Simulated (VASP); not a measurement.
# Si3C4 (P6/mmm) in VASP: single point with PBE

Aim: the single point of Si3C4 with PBE.

Everything below comes from runs of VASP 6.6.1. Logs are shortened: lines on timing, memory, paths and dates and some standing lists are left out, and cuts for length are marked.

## 1. The cell of the first run

The structure is hexagonal, space group P6/mmm (No. 191). Conventional cell: a = 5.234 Å, b = 5.234 Å, c = 2.753 Å, α = 90.00°, β = 90.00°, γ = 120.00°. Within 2.8 Å of Si (site symmetry mmm) lie 8 C at 2.04 to 2.71 Å and 6 Si at 2.62 to 2.75 Å. C (site symmetry 6mm) has 2 C at 1.33 to 1.42 Å within 1.8 Å. C (site symmetry -6m2) has 6 Si at 2.04 Å and 2 C at 2.75 Å within 2.8 Å.

The cell was generated, and may not be a known phase.

## 2. Single point, PBE

File INCAR:

```
SYSTEM = Si3C4
ALGO     = Normal         ! electronic algorithm
EDIFF    = 1E-6           ! SCF threshold, eV
ENCUT    = 600            ! plane-wave cutoff, eV
GGA      = PE             ! functional
GGA_COMPAT= .False.      
ISIF     = 2              ! what is computed and relaxed
ISMEAR   = 0              ! smearing method
LASPH    = .True.         ! aspherical terms in the spheres
LCHARG   = .True.         ! write CHGCAR
LELF     = .True.         ! ELF
LREAL    = .False.        ! projectors in reciprocal space
LVHAR    = .True.       
LWAVE    = .False.        ! write WAVECAR
NBANDS   = 23             ! bands
NELM     = 120            ! most SCF steps
PREC     = Accurate       ! precision mode
SIGMA    = 0.2            ! smearing width, eV
```

File KPOINTS:

```
k-points
0
Gamma
  4 4 3
  0 0 0
```

File POSCAR:

```
Si3C4
1.0
    5.2341350277      0.0000000029      0.0000000000
   -2.6170675164      4.5328938994      0.0000000000
    0.0000000000      0.0000000000      2.7525917851
Si C
3 4
Direct
    0.0000000000      0.5000000000      0.0000000000
    0.5000000000      0.0000000000      0.0000000000
    0.5000000000      0.5000000000      0.0000000000
    0.0000000000      0.0000000000      0.2577397143
    0.0000000000      0.0000000000      0.7422602857
    0.3333333333      0.6666666667      0.5000000000
    0.6666666667      0.3333333333      0.5000000000
```

Potentials or basis: VASP PAW PBE potentials, release 64 (Si, C).

Run with:

```
> cat potpaw_PBE.64/Si/POTCAR potpaw_PBE.64/C/POTCAR > POTCAR
> mpirun -np 1 vasp_std > vasp.out
```

OUTCAR:

```text
SYSTEM = Si3C4
   EDIFF = 1E-6
   ENCUT = 600
   GGA = PE
   ISIF = 2
   ISMEAR = 0
   LASPH = .True.
   LREAL = .False.
   NELM = 120
   PREC = Accurate

 ion  position               nearest neighbor table
   1  0.000  0.500  0.000-   6 2.04   7 2.04   6 2.04   7 2.04   3 2.62   3 2.62   2 2.62   2 2.62

   2  0.500  0.000  0.000-   6 2.04   7 2.04   6 2.04   7 2.04   1 2.62   1 2.62   3 2.62   3 2.62

   3  0.500  0.500  0.000-   6 2.04   7 2.04   6 2.04   7 2.04   1 2.62   1 2.62   2 2.62   2 2.62

   4  0.000  0.000  0.258-   5 1.33   5 1.42
   5  0.000  0.000  0.742-   4 1.33   4 1.42
   6  0.333  0.667  0.500-   1 2.04   1 2.04   2 2.04   2 2.04   3 2.04   3 2.04
   7  0.667  0.333  0.500-   1 2.04   1 2.04   2 2.04   2 2.04   3 2.04   3 2.04

  LATTYP: Found a hexagonal cell.
 ALAT       =     5.2341350277
 C/A-ratio  =     0.5258923911

  Lattice vectors:

 A1 = (   5.2341350277,   0.0000000029,   0.0000000000)
 A2 = (  -2.6170675164,   4.5328938994,   0.0000000000)
 A3 = (   0.0000000000,   0.0000000000,   2.7525917851)

Analysis of symmetry for initial positions (statically):
=====================================================================
 Subroutine PRICEL returns:
 Original cell was already a primitive cell.

 Routine SETGRP: Setting up the symmetry group for a
 hexagonal supercell.

 Subroutine GETGRP returns: Found 24 space group operations
 (whereof 24 operations were pure point group operations)
 out of a pool of 24 trial point group operations.

The static configuration has the point symmetry D_6h.

Analysis of symmetry for dynamics (positions and initial velocities):
=====================================================================
 Subroutine PRICEL returns:
 Original cell was already a primitive cell.

 Routine SETGRP: Setting up the symmetry group for a
 hexagonal supercell.

 Subroutine GETGRP returns: Found 24 space group operations
 (whereof 24 operations were pure point group operations)
 out of a pool of 24 trial point group operations.

The dynamic configuration has the point symmetry D_6h.

 Subroutine INISYM returns: Found 24 space group operations
 (whereof 24 operations are pure point group operations),
 and found     1 'primitive' translations

----------------------------------------------------------------------------------------

                                     Primitive cell

  volume of cell :      65.3074

  direct lattice vectors                    reciprocal lattice vectors
     5.234135028  0.000000003  0.000000000     0.191053535  0.110304810  0.000000000
    -2.617067516  4.532893899  0.000000000    -0.000000000  0.220609620  0.000000000
     0.000000000  0.000000000  2.752591785     0.000000000  0.000000000  0.363293971

  length of vectors
     5.234135028  5.234135028  2.752591785     0.220609620  0.220609620  0.363293971

  position of ions in fractional coordinates (direct lattice)
     0.000000000  0.500000000  0.000000000
     0.500000000  0.000000000  0.000000000
     0.500000000  0.500000000  0.000000000
     0.000000000  0.000000000  0.257739714
     0.000000000  0.000000000  0.742260286
     0.333333333  0.666666667  0.500000000
     0.666666667  0.333333333  0.500000000

  ion indices of the primitive-cell ions
   primitive index   ion index
                 1           1
                 2           2
                 3           3
                 4           4
                 5           5
                 6           6
                 7           7

----------------------------------------------------------------------------------------

 KPOINTS: k-points

Automatic generation of k-mesh.
 Grid dimensions read from file:
 generate k-points for:    4    4    3

 Generating k-lattice:

  Cartesian coordinates                     Fractional coordinates (reciprocal lattice)
     0.047763384  0.027576203  0.000000000     0.250000000  0.000000000  0.000000000
    -0.000000000  0.055152405  0.000000000     0.000000000  0.250000000  0.000000000
     0.000000000  0.000000000  0.121097990     0.000000000  0.000000000  0.333333333

  Length of vectors
     0.055152405  0.055152405  0.121097990

  Shift w.r.t. Gamma in fractional coordinates (k-lattice)
     0.000000000  0.000000000  0.000000000

 Subroutine IBZKPT returns following result:
 ===========================================

 Found      8 irreducible k-points:

 Following reciprocal coordinates:
            Coordinates               Weight
  0.000000  0.000000  0.000000      1.000000
  0.250000  0.000000  0.000000      6.000000
  0.500000  0.000000  0.000000      3.000000
  0.250000  0.250000  0.000000      6.000000
  0.000000  0.000000  0.333333      2.000000
  0.250000  0.000000  0.333333     12.000000
  0.500000  0.000000  0.333333      6.000000
  0.250000  0.250000  0.333333     12.000000
   k-points           NKPTS =      8   k-points in BZ     NKDIM =      8   number of bands    NBANDS=     23
   number of dos      NEDOS =    301   number of ions     NIONS =      7
   total plane-waves  NPLWV =  42336
   dimension x,y,z NGX =    42 NGY =   42 NGZ =   24
   dimension x,y,z NGXF=    84 NGYF=   84 NGZF=   48
   ions per type =               3   4
   NGX,Y,Z   is equivalent  to a cutoff of  13.34, 13.34, 14.50 a.u.
   NGXF,Y,Z  is equivalent  to a cutoff of  26.68, 26.68, 28.99 a.u.
 SYSTEM =  Si3C4
   PREC   = accura    normal or accurate (medium, high low for compatibility)
   ISTART =      0    job   : 0-new  1-cont  2-samecut
   ICHARG =      2    charge: 1-file 2-atom 10-const
   ISPIN  =      1    spin polarized calculation?
   LNONCOLLINEAR =      F non collinear calculations
   LSORBIT =      F    spin-orbit coupling
   LASPH  =      T    aspherical Exc in radial PAW
   ENCUT  =  600.0 eV  44.10 Ry    6.64 a.u.  10.45 10.45  5.50*2*pi/ulx,y,z
   NELM   =    120;   NELMIN=  2; NELMDL= -5     # of ELM steps
   EDIFF  = 0.1E-05   stopping-criterion for ELM
   LREAL  =      F    real-space projection
   EDIFFG = 0.1E-04   stopping-criterion for IOM
   NSW    =      0    number of steps for IOM
   IBRION =     -1    ionic relax: 0-MD 1-quasi-New 2-CG
   NFREE  =      0    steps in history (QN), initial steepest desc. (CG)
   ISIF   =      2    stress and relaxation
   ISYM   =      2    0-nonsym 1-usesym 2-fastsym
   POTIM  = 0.5000    time-step for ionic-motion
   TEBEG  =    0.0;   TEEND  =   0.0 temperature during run
   PSTRESS=    0.0 pullay stress
   NELECT =      28.0000    total number of electrons
   NUPDOWN=      -1.0000    fix difference up-down
   EMIN   =  10.00;   EMAX   =-10.00  energy-range for DOS
   EFERMI =   0.00;   METHOD = LEGACY
   ISMEAR =     0;   SIGMA  =   0.20  broadening in eV -4-tet -1-fermi 0-gaus
   EFERMI_NEDOS =   21; number of points for ismear=-14 and -15
   IALGO  =     38    algorithm
   IMIX   =      4    mixing-type and parameters
     AMIX     =   0.40;   BMIX     =  1.00
     AMIX_MAG =   1.60;   BMIX_MAG =  1.00
  volume/ion in A,a.u.               =       9.33        62.96
  Fermi-wavevector in a.u.,A,eV,Ry     =   1.234450  2.332772 20.733458  1.523866
  Thomas-Fermi vector in A             =   2.369139
   LORBIT       =      0    0 simple, 1 ext, 2 COOP (PROOUT), +10 PAW based schemes
   GGA     = PE    functional components
   LHFCALC =     F    Hartree Fock is set to
   AEXX    =    0.0000 exact exchange contribution
   IVDW    =     0    specifies the selected vdW correction
   LEPSILON=     F    determine dielectric tensor
   LRPA    =     F    only Hartree local field effects (RPA)
 non-spin polarized calculation
 Gauss-broadening in eV      SIGMA  =   0.20
  energy-cutoff  :      600.00
  volume of cell :       65.31
 maximum number of plane-waves:      2207
 NGX is ok and might be reduce to    42

 number of electron      27.9999998 magnetization

 Free energy of the ion-electron system (eV)
  ---------------------------------------------------
  ext. energy  EPLUGINS =         0.00000000
  ---------------------------------------------------
  free energy    TOTEN  =       -44.28299202 eV

  energy without entropy =      -44.23593000  energy(sigma->0) =      -44.25946101

 E-fermi :  10.6109     XC(G=0): -11.9521

 val. band max:       10.3481859553   @ k =   0.2500   0.2500   0.3333
 cond. band min:      10.6146806894   @ k =   0.5000   0.0000   0.3333
 fundamental gap:      0.2664947341
 Fermi energy:        10.6108767720

 k-point     1 :       0.0000    0.0000    0.0000
  band No.  band energies     occupation
      1      -8.0712      2.00000
      2      -5.4127      2.00000
      3      -3.5073      2.00000
      4       0.3016      2.00000
      5       0.3016      2.00000
      6       0.7046      2.00000
[... 15 lines left out ...]
     22      16.8950      0.00000
     23      16.8954      0.00000

 k-point     2 :       0.2500    0.0000    0.0000
  band No.  band energies     occupation
      1      -7.7814      2.00000
      2      -5.6801      2.00000
      3      -4.2288      2.00000
      4      -0.4314      2.00000
      5       0.5932      2.00000
      6       0.7570      2.00000
[... 15 lines left out ...]
     22      16.8068      0.00000
     23      17.0682      0.00000

 k-point     3 :       0.5000    0.0000    0.0000
  band No.  band energies     occupation
      1      -7.3085      2.00000
      2      -6.1430      2.00000
      3      -4.8136      2.00000
      4      -0.7958      2.00000
      5       0.6902      2.00000
      6       2.2222      2.00000
[... 15 lines left out ...]
     22      16.9864      0.00000
     23      17.1397      0.00000

 k-point     4 :       0.2500    0.2500    0.0000
  band No.  band energies     occupation
      1      -7.3502      2.00000
      2      -5.8973      2.00000
      3      -5.1331      2.00000
      4       0.0030      2.00000
      5       0.7268      2.00000
      6       0.9260      2.00000
[... 15 lines left out ...]
     22      16.7941      0.00000
     23      17.5300      0.00000

 k-point     5 :       0.0000    0.0000    0.3333
  band No.  band energies     occupation
      1      -6.4080      2.00000
      2      -3.8541      2.00000
      3      -2.2726      2.00000
      4      -1.7983      2.00000
      5       1.2100      2.00000
      6       2.1983      2.00000
[... 15 lines left out ...]
     22      18.5139      0.00000
     23      18.6098      0.00000

 k-point     6 :       0.2500    0.0000    0.3333
  band No.  band energies     occupation
      1      -6.1776      2.00000
      2      -4.0226      2.00000
      3      -2.4561      2.00000
      4      -2.2075      2.00000
      5       1.2357      2.00000
      6       1.5475      2.00000
[... 15 lines left out ...]
     22      17.7490      0.00000
     23      17.7717      0.00000

 k-point     7 :       0.5000    0.0000    0.3333
  band No.  band energies     occupation
      1      -5.8619      2.00000
      2      -4.2467      2.00000
      3      -3.0529      2.00000
      4      -2.1401      2.00000
      5       1.2034      2.00000
      6       1.3739      2.00000
[... 15 lines left out ...]
     22      16.5103      0.00000
     23      17.5513      0.00000

 k-point     8 :       0.2500    0.2500    0.3333
  band No.  band energies     occupation
      1      -5.8799      2.00000
      2      -4.0791      2.00000
      3      -3.2881      2.00000
      4      -2.1424      2.00000
      5       1.4265      2.00000
      6       1.9195      2.00000
[... 15 lines left out ...]
     22      16.6669      0.00000
     23      18.4022      0.00000

------------------------ aborting loop because EDIFF is reached ----------------------------------------

  FORCE on cell =-STRESS in cart. coord.  units (eV):
  Direction    XX          YY          ZZ          XY          YZ          ZX
  --------------------------------------------------------------------------------------
  -------------------------------------------------------------------------------------
  Total       -0.0246582     -0.0246582     -0.1550507      0.0000000      0.0000000      0.0000000
  in kB       -0.6049362     -0.6049362     -3.8038370      0.0000000      0.0000000      0.0000000
  external PRESSURE =      -1.6712365 kB  Pullay stress =       0.0000000 kB

 VOLUME and BASIS-vectors are now :
 -----------------------------------------------------------------------------
  energy-cutoff  :      600.00
  volume of cell :       65.31
      direct lattice vectors                 reciprocal lattice vectors
     5.234135028  0.000000003  0.000000000     0.191053535  0.110304810  0.000000000
    -2.617067516  4.532893899  0.000000000    -0.000000000  0.220609620  0.000000000
     0.000000000  0.000000000  2.752591785     0.000000000  0.000000000  0.363293971

 POSITION                                       TOTAL-FORCE (eV/Angst)
 -----------------------------------------------------------------------------------
     -1.30853      2.26645      0.00000         0.000000      0.000000     -0.000000
      2.61707      0.00000      0.00000         0.000000      0.000000     -0.000000
      1.30853      2.26645      0.00000         0.000000      0.000000     -0.000000
      0.00000      0.00000      0.70945         0.000000      0.000000     -0.021363
      0.00000      0.00000      2.04314         0.000000      0.000000      0.021363
     -0.00000      3.02193      1.37630        -0.000000      0.000000     -0.000000
      2.61707      1.51096      1.37630         0.000000     -0.000000     -0.000000
 -----------------------------------------------------------------------------------
    total drift:                               -0.000000      0.000000      0.000000

  FREE ENERGIE OF THE ION-ELECTRON SYSTEM (eV)
  ---------------------------------------------------
  free  energy   TOTEN  =       -44.2829920178 eV

  energy  without entropy=      -44.2359299988  energy(sigma->0) =      -44.25946101
```

Wall time 18 s (1 thread of Intel Xeon (Emerald Rapids), shared host); peak memory 0.19 GiB.

What came out:

```yaml
Free_energy: -44.2830 eV
Pressure: -0.2 GPa
Largest_force: 0.021 eV/Å
Band_gap_on_the_k_mesh: zero (bands 14 and 15 overlap by 4.32 eV)
```

Forces on the atoms (eV/Å):
```
Si   0.000  0.000  0.000
Si   0.000  0.000  0.000
Si   0.000  0.000  0.000
C    0.000  0.000 -0.021
C    0.000  0.000  0.021
C    0.000  0.000  0.000
C    0.000  0.000  0.000
```

Stress tensor (GPa, compression positive):
```
-0.06  0.00  0.00
 0.00 -0.06  0.00
 0.00  0.00 -0.38
```

Caveat: the k points lie up to 0.76 Å⁻¹ apart, too coarse for converged energies and pressures of a metal.

The gap in the log of VASP goes by the Fermi energy; the results here count the filled bands.